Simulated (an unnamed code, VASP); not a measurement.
# Two plane-wave programs on CdSe

The input INCAR:

```
PREC = Accurate
ENCUT = 450
EDIFF = 1E-7
ISMEAR = 0
SIGMA = 0.02
LREAL = F
LASPH = T
NELM = 120
ALGO = Normal
ISIF = 2
LWAVE = F
LCHARG = F
GGA = PS
IBRION = 2
NSW = 60
EDIFFG = -0.002
GGA_COMPAT = F
NELMIN = 4
```

The input KPOINTS:

```
regular mesh
0
Gamma
  8 8 8
```

File POSCAR:

```
CdSe
1.0
    0.0000000000      2.9498409619      3.1690167747
    2.9498409619      0.0000000000      3.1690167747
    2.9498409619      2.9498409619      0.0000000000
Cd Se
1 1
Direct
    0.0000000000      0.0000000000      0.0000000000
    0.2500000000      0.2500000000      0.2500000000
```

Input for the unnamed code:

```yaml
crystal:
  lattice:
    - [0.0, 2.9498409619, 3.1690167747]
    - [2.9498409619, 0.0, 3.1690167747]
    - [2.9498409619, 2.9498409619, 0.0]
  atoms:
    - { symbol: Cd, position: [0.0, 0.0, 0.0] }
    - { symbol: Se, position: [0.25, 0.25, 0.25] }
basis:
  ecutwfc: 420
kpoints:
  mp_grid: { grid: [8, 8, 8] }
hamiltonian:
  xc: pbesol
  pseudopotentials: { kind: paw, paw: { folder: soft_1 } }
scf:
  occupations: { method: gaussian, width: 0.02 }
output:
  forces: true
  stress: true
  eigenvalues: true
relax:
  adjacent_minimum: "off"
  f_tol: 0.002
  max_steps: 40
```

Change from the starting cell: strained cell.

Alike in both runs: task relaxation of the atoms; functional PBEsol; k mesh 8 × 8 × 8; occupations gaussian, width 0.02 eV; no spin polarisation.

```csv
,VASP,unnamed code
version,VASP 6.6.1,unnamed code
potentials or method,"VASP PAW PBE potentials, release 64 (Cd, Se)","scalar-relativistic, plane waves, PAW"
plane-wave cutoff (eV),450,420
valence electrons in the cell,18,36
```

```csv
,VASP,unnamed code,unnamed code less VASP
"gap on the k mesh at the Fermi level, each at its own relaxed structure (eV)",0.42,0.42,-0.003
```

VASP's potentials were made for PBE, not for PBEsol, and the unnamed code warns of the same on its side. VASP's potentials hold 18 valence electrons a cell and the unnamed code's 36, so a difference there can come from the potentials and not from the codes. The unnamed code's warnings: stress scf threshold loose.

Noted on VASP's run: the relaxation stopped at its first step, so nothing moved.

Cost of the runs:

- unnamed code: 2.4 s of wall time on 4 threads of an Intel Xeon Platinum 8488C (Sapphire Rapids), started by `dft run input.yaml --threads 4 --pin off --max-ram 10240MiB --backend cpu --events-out ev --progress --plain --runs-dir out`.

Each time is that of a single run on a shared host, so it is rough. The unnamed code's time covers its whole relaxation. The unnamed code was a development build.
